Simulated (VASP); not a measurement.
# SnS2 (P-3m1) in VASP: notebook, part 2 of 2

VASP 6.6.1. The steps go on from the part before.

### Step 3. Single point, PBEsol

This run uses another cell than the first one, of 22.99 Å³/atom.

File INCAR:

```
PREC     = Accurate       # precision mode
ENCUT    = 500            # plane-wave cutoff, eV
EDIFF    = 1E-6           # SCF threshold, eV
ISMEAR   = 0              # smearing method
SIGMA    = 0.01           # smearing width, eV
LREAL    = False          # projectors in reciprocal space
LASPH    = True           # aspherical terms in the spheres
NELM     = 120            # most SCF steps
ALGO     = Normal         # electronic algorithm
ISIF     = 2              # what is computed and relaxed
LWAVE    = False          # write WAVECAR
LCHARG   = True           # write CHGCAR
GGA      = PS             # functional
LELF     = True           # ELF
LVHAR    = True         
NBANDS   = 20             # bands
GGA_COMPAT= False
```

File KPOINTS:

```
regular mesh
0
Gamma
  6 6 4
```

File POSCAR:

```
SnS2
1.0
    3.6690757441      0.0000000000      0.0000000000
   -1.8345378720      3.1775127984      0.0000000000
    0.0000000000      0.0000000000      5.9164980671
Sn S
1 2
Direct
    0.0000000000      0.0000000000      0.0000000000
    0.3333333333      0.6666666667      0.2500000000
    0.6666666667      0.3333333333      0.7500000000
```

Potentials or basis: VASP PAW PBE potentials, release 64 (Sn_d, S).

Launch:

```bash
$ cat potpaw_PBE.64/Sn_d/POTCAR potpaw_PBE.64/S/POTCAR > POTCAR
$ mpirun -np 1 vasp_std > vasp.out
```

It took 36 s on 1 thread of Intel Xeon 8259CL, shared host; peak memory 0.19 GiB.

Results (log left out):

```yaml
Free_energy: -14.2611 eV
Pressure: -0.9 GPa
Largest_force: 0.142 eV/Å
Band_gap_on_the_k_mesh: 1.34 eV (least direct gap 1.75 eV)
```

Forces on the atoms (eV/Å):
```
Sn   0.000  0.000  0.000
S    0.000  0.000 -0.142
S    0.000  0.000  0.142
```

Stress tensor (GPa, compression positive):
```
-0.95  0.00  0.00
 0.00 -0.95  0.00
 0.00  0.00 -0.68
```

Levels at points of the mesh, in eV from the valence-band top:
```csv
k point,band 10,band 11,band 12,band 13,band 14,band 15,band 16,band 17
"(0.00, 0.00, 0.00)",-0.63,-0.35,-0.35,0.00,1.75,3.51,5.32,5.32
"(0.50, 0.00, 0.00)",-2.72,-2.51,-1.03,-0.28,1.61,4.34,5.83,6.01
"(0.00, 0.00, 0.50)",-0.71,-0.71,-0.22,-0.22,2.95,3.56,5.07,5.07
"(0.50, 0.00, 0.50)",-2.35,-1.81,-0.72,-0.63,1.37,4.57,5.44,6.31
```

Caveat: the PAW data sets were made with another functional, which shifts forces and pressure a little; spin-orbit coupling is left out, which moves the levels of the heavy elements; this functional lacks dispersion, which binds layers or chains, so the pressure and a relaxed spacing across them are unreliable.

### Step 4. Single point, PBEsol

This run uses another cell than the first one, of 23.55 Å³/atom.

File INCAR:

```
PREC = Accurate
ENCUT = 500
EDIFF = 1E-6
ISMEAR = 0
SIGMA = 0.01
LREAL = F
LASPH = T
NELM = 120
ALGO = Normal
ISIF = 2
LWAVE = F
LCHARG = F
GGA = PS
NBANDS = 20
GGA_COMPAT = F
```

KPOINTS is that of step 3.

File POSCAR:

```
SnS2
1.0
    3.6986663424      0.0000000000      0.0000000000
   -1.8493331712      3.2031390082      0.0000000000
    0.0000000000      0.0000000000      5.9642138218
Sn S
1 2
Direct
    0.0000000000      0.0000000000      0.0000000000
    0.3333333333      0.6666666667      0.2500000000
    0.6666666667      0.3333333333      0.7500000000
```

Launch:

```bash
$ cat potpaw_PBE.64/Sn_d/POTCAR potpaw_PBE.64/S/POTCAR > POTCAR
$ mpirun -np 1 vasp_std > vasp.out
```

Run time: 39 s. Hardware: 1 thread of Intel Xeon 8259CL, shared host; peak memory 0.19 GiB.

Results (log left out):

```yaml
Free_energy: -14.2431 eV
Pressure: -2.6 GPa
Largest_force: 0.354 eV/Å
Band_gap_on_the_k_mesh: 1.30 eV (least direct gap 1.62 eV)
```

Forces on the atoms (eV/Å):
```
Sn   0.000  0.000  0.000
S    0.000  0.000 -0.354
S    0.000  0.000  0.354
```

Stress tensor (GPa, compression positive):
```
-2.74  0.00  0.00
 0.00 -2.74  0.00
 0.00  0.00 -2.31
```

Levels at points of the mesh, in eV from the valence-band top:
```csv
k point,band 11,band 12,band 13,band 14,band 15,band 16
"(0.00, 0.00, 0.00)",-0.34,-0.34,0.00,1.62,3.49,5.27
"(0.50, 0.00, 0.00)",-2.43,-0.99,-0.27,1.57,4.31,5.86
"(0.00, 0.00, 0.50)",-0.69,-0.21,-0.21,2.81,3.52,5.03
"(0.50, 0.00, 0.50)",-1.76,-0.69,-0.60,1.32,4.55,5.44
```

Caveat: the PAW data sets were made with another functional, which shifts forces and pressure a little; spin-orbit coupling is left out, which moves the levels of the heavy elements; this functional lacks dispersion, which binds layers or chains, so the pressure and a relaxed spacing across them are unreliable.

### Step 5. Single point, PBEsol

This run uses another cell than the first one, of 24.11 Å³/atom.

File INCAR:

```
PREC = Accurate ; ENCUT = 500
EDIFF = 1E-6 ; ISMEAR = 0
SIGMA = 0.01 ; LREAL = False
LASPH = True ; NELM = 120
ALGO = Normal ; ISIF = 2
LWAVE = False ; LCHARG = False
GGA = PS ; NBANDS = 20
GGA_COMPAT = False
```

File KPOINTS:

```
Automatic mesh
0
Gamma
  6 6 4
```

File POSCAR:

```
SnS2
1.0
    3.7277908986      0.0000000000      0.0000000000
   -1.8638954493      3.2283616137      0.0000000000
    0.0000000000      0.0000000000      6.0111780690
Sn S
1 2
Direct
    0.0000000000      0.0000000000      0.0000000000
    0.3333333333      0.6666666667      0.2500000000
    0.6666666667      0.3333333333      0.7500000000
```

Launch:

```bash
$ cat potpaw_PBE.64/Sn_d/POTCAR potpaw_PBE.64/S/POTCAR > POTCAR
$ mpirun -np 1 vasp_std > vasp.out
```

It took 45 s on 1 thread of Intel Xeon 8259CL, shared host; peak memory 0.19 GiB.

The run converged. Its results:

```yaml
Free_energy: -14.2081 eV
Pressure: -4.1 GPa
Largest_force: 0.544 eV/Å
Band_gap_on_the_k_mesh: 1.26 eV (least direct gap 1.49 eV)
```

Forces in eV/Å, atoms in the order of the input:
```
Sn   0.000  0.000  0.000
S    0.000  0.000 -0.544
S    0.000  0.000  0.544
```

Stress tensor (GPa, compression positive):
```
-4.29  0.00  0.00
 0.00 -4.29  0.00
 0.00  0.00 -3.72
```

Levels at points of the mesh, in eV from the valence-band top:
```csv
k point,band 10,band 11,band 12,band 13,band 14,band 15,band 16,band 17
"(0.00, 0.00, 0.00)",-0.58,-0.33,-0.33,0.00,1.49,3.47,5.22,5.22
"(0.50, 0.00, 0.00)",-2.54,-2.34,-0.94,-0.26,1.52,4.28,5.89,5.89
"(0.00, 0.00, 0.50)",-0.66,-0.66,-0.20,-0.20,2.68,3.48,4.99,4.99
"(0.50, 0.00, 0.50)",-2.19,-1.72,-0.65,-0.58,1.27,4.53,5.43,6.37
```

Caveat: the cell stands under tension; the PAW data sets were made with another functional, which shifts forces and pressure a little; spin-orbit coupling is left out, which moves the levels of the heavy elements; this functional lacks dispersion, which binds layers or chains, so the pressure and a relaxed spacing across them are unreliable.

### Step 6. Single point, PBEsol

This run uses another cell than the first one, of 24.67 Å³/atom.

File INCAR:

```
SYSTEM = SnS2
PREC = Accurate ; ENCUT = 500
EDIFF = 1E-6 ; ISMEAR = 0
SIGMA = 0.01 ; LREAL = .False.
LASPH = .True. ; NELM = 120
ALGO = Normal ; ISIF = 2
LWAVE = .False. ; LCHARG = .True.
GGA = PS ; LELF = .True.
LVHAR = .True. ; NBANDS = 20
GGA_COMPAT = .False.
```

File KPOINTS:

```
regular mesh
0
Gamma
  6 6 4
  0 0 0
```

File POSCAR:

```
SnS2
1.0
    3.7564673401      0.0000000000      0.0000000000
   -1.8782336701      3.2531961405      0.0000000000
    0.0000000000      0.0000000000      6.0574197175
Sn S
1 2
Direct
    0.0000000000      0.0000000000      0.0000000000
    0.3333333333      0.6666666667      0.2500000000
    0.6666666667      0.3333333333      0.7500000000
```

Potentials or basis: VASP PAW PBE potentials, release 64 (Sn_d, S).

Launch:

```bash
$ cat potpaw_PBE.64/Sn_d/POTCAR potpaw_PBE.64/S/POTCAR > POTCAR
$ mpirun -np 1 vasp_std > vasp.out
```

Run time: 48 s. Hardware: 1 thread of Intel Xeon 8259CL, shared host; peak memory 0.19 GiB.

It converged, with:

* Free energy: -14.1585 eV
* Pressure: -5.4 GPa
* Largest force: 0.717 eV/Å
* Band gap on the k mesh: 1.21 eV (least direct gap 1.38 eV)

Forces in eV/Å, atoms in the order of the input:
```
Sn   0.000  0.000  0.000
S    0.000  0.000 -0.717
S    0.000  0.000  0.717
```

Stress tensor (GPa, compression positive):
```
-5.63  0.00  0.00
 0.00 -5.63  0.00
 0.00  0.00 -4.94
```

Levels at points of the mesh, in eV from the valence-band top:
```csv
k point,band 11,band 12,band 13,band 14,band 15,band 16
"(0.00, 0.00, 0.00)",-0.31,-0.31,0.00,1.38,3.45,5.17
"(0.50, 0.00, 0.00)",-2.27,-0.90,-0.25,1.48,4.26,5.83
"(0.00, 0.00, 0.50)",-0.63,-0.19,-0.19,2.56,3.44,4.95
"(0.50, 0.00, 0.50)",-1.68,-0.62,-0.56,1.21,4.51,5.42
```

Caveat: the cell stands under tension; the PAW data sets were made with another functional, which shifts forces and pressure a little; spin-orbit coupling is left out, which moves the levels of the heavy elements; this functional lacks dispersion, which binds layers or chains, so the pressure and a relaxed spacing across them are unreliable. A k mesh can miss the band edges.

### Step 7. Summary

| cell | gap on the mesh (eV) | pressure (GPa) | largest force (eV/Å) |
| --- | --- | --- | --- |
| a = 3.639, b = 3.639, c = 5.868 Å, angles 90.0, 90.0, 120.0°, 3 atoms | 1.39 | 1.1 | 0.09 |
| a = 3.669, b = 3.669, c = 5.916 Å, angles 90.0, 90.0, 120.0°, 3 atoms | 1.34 | -0.9 | 0.14 |
| a = 3.699, b = 3.699, c = 5.964 Å, angles 90.0, 90.0, 120.0°, 3 atoms | 1.30 | -2.6 | 0.35 |
| a = 3.728, b = 3.728, c = 6.011 Å, angles 90.0, 90.0, 120.0°, 3 atoms | 1.26 | -4.1 | 0.54 |
| a = 3.756, b = 3.756, c = 6.057 Å, angles 90.0, 90.0, 120.0°, 3 atoms | 1.21 | -5.4 | 0.72 |

Alike in all rows: task single point; level PBEsol; potentials or basis VASP PAW PBE potentials, release 64 (Sn_d, S); no spin polarisation; k mesh 6 × 6 × 4; cutoff (eV) 500; smearing gaussian 0.01 eV.

Caveats: the PAW data sets were made with another functional, which shifts forces and pressure a little; spin-orbit coupling is left out, which moves the levels of the heavy elements; this functional lacks dispersion, which binds layers or chains, so the pressure and a relaxed spacing across them are unreliable; the cell stands under tension (at least some runs).

Total energies depend on the potentials used, so only differences within one code and one set of settings carry meaning.
